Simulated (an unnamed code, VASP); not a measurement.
Two plane-wave programs on Ge

INCAR

```
  PREC = Accurate
  ENCUT = 520
  EDIFF = 1E-6
  ISMEAR = 0
  SIGMA = 0.15
  LREAL = False
  LASPH = True
  NELM = 80
  ALGO = Fast
  ISIF = 2
  LWAVE = False
  LCHARG = False
  GGA = CA
  NBANDS = 66
```

Contents of KPOINTS:

```
Automatic mesh
0
Gamma
  9 9 9
```

POSCAR

```
Ge
1.0
    4.8800810720      2.8175161206      1.8431333333
   -4.8800810720      2.8175161206      1.8431333333
    0.0000000000     -5.6350322412      1.8431333333
Ge
8
Direct
    0.7160372198      0.7160372198      0.7160372198
    0.2839627802      0.2839627802      0.2839627802
    0.0289443365      0.7253625346      0.5322921793
    0.5322921793      0.0289443365      0.7253625346
    0.7253625346      0.5322921793      0.0289443365
    0.9710556635      0.2746374654      0.4677078207
    0.4677078207      0.9710556635      0.2746374654
    0.2746374654      0.4677078207      0.9710556635
```

Input for the unnamed code:

```yaml
crystal:
  lattice:
    - [4.880081072, 2.8175161206, 1.8431333333]
    - [-4.880081072, 2.8175161206, 1.8431333333]
    - [0.0, -5.6350322412, 1.8431333333]
  atoms:
    - { symbol: Ge, position: [0.7160372198, 0.7160372198, 0.7160372198] }
    - { symbol: Ge, position: [0.2839627802, 0.2839627802, 0.2839627802] }
    - { symbol: Ge, position: [0.0289443365, 0.7253625346, 0.5322921793] }
    - { symbol: Ge, position: [0.5322921793, 0.0289443365, 0.7253625346] }
    - { symbol: Ge, position: [0.7253625346, 0.5322921793, 0.0289443365] }
    - { symbol: Ge, position: [0.9710556635, 0.2746374654, 0.4677078207] }
    - { symbol: Ge, position: [0.4677078207, 0.9710556635, 0.2746374654] }
    - { symbol: Ge, position: [0.2746374654, 0.4677078207, 0.9710556635] }
basis:
  ecutwfc: 420
kpoints:
  mp_grid: { grid: [9, 9, 9] }
hamiltonian:
  xc: lda
  pseudopotentials: { kind: paw, paw: { folder: soft_1 } }
scf:
  occupations: { method: gaussian, width: 0.15 }
output:
  forces: true
  stress: true
  eigenvalues: true
```

Alike in both runs: task single point; functional LDA; k mesh 9 × 9 × 9; occupations gaussian, width 0.15 eV; no spin polarisation.

|  | VASP | unnamed code |
| --- | --- | --- |
| version | VASP 6.6.1 | unnamed code |
| potentials or method | VASP PAW LDA potentials, release 64 (Ge_d) | scalar-relativistic, plane waves, PAW |
| plane-wave cutoff (eV) | 520 | 420 |
| valence electrons in the cell | 112 | 112 |

VASP gave:

```
gap on the k mesh at the Fermi level (eV)                     : none
pressure (GPa)                                                : 4.4
traceless stress, the component that is largest in VASP (GPa) : 5.56
rms of the force components (eV/Å)                            : 0.289
```

Question: Which values does the unnamed code return?

Answer: gap on the k mesh at the Fermi level (eV): none; pressure (GPa): 4.6; traceless stress, the component that is largest in VASP (GPa): 5.53; rms of the force components (eV/Å): 0.284.

The unnamed code warns that its potentials were made for another functional, while VASP's fit it. LDA's correlation is that of Perdew and Zunger in VASP and of Perdew and Wang (1992) in the unnamed code. Atom by atom the forces differ by 0.006 eV/Å (rms over components). A gap of «none» marks a metal or a gap that the smearing closes.

Cost of the runs:

- unnamed code: 6.5 s of wall time on 4 threads of an AMD EPYC 9R45 (Zen 5), started by `dft run input.yaml --threads 4 --pin off --max-ram 8192MiB --backend cpu --events-out ev --progress --plain --runs-dir out`.

Each run was timed once on a host shared with other jobs, which can slow it. A time includes anything else that the run computed. The unnamed code was a development build. These times show the scale of the cost.
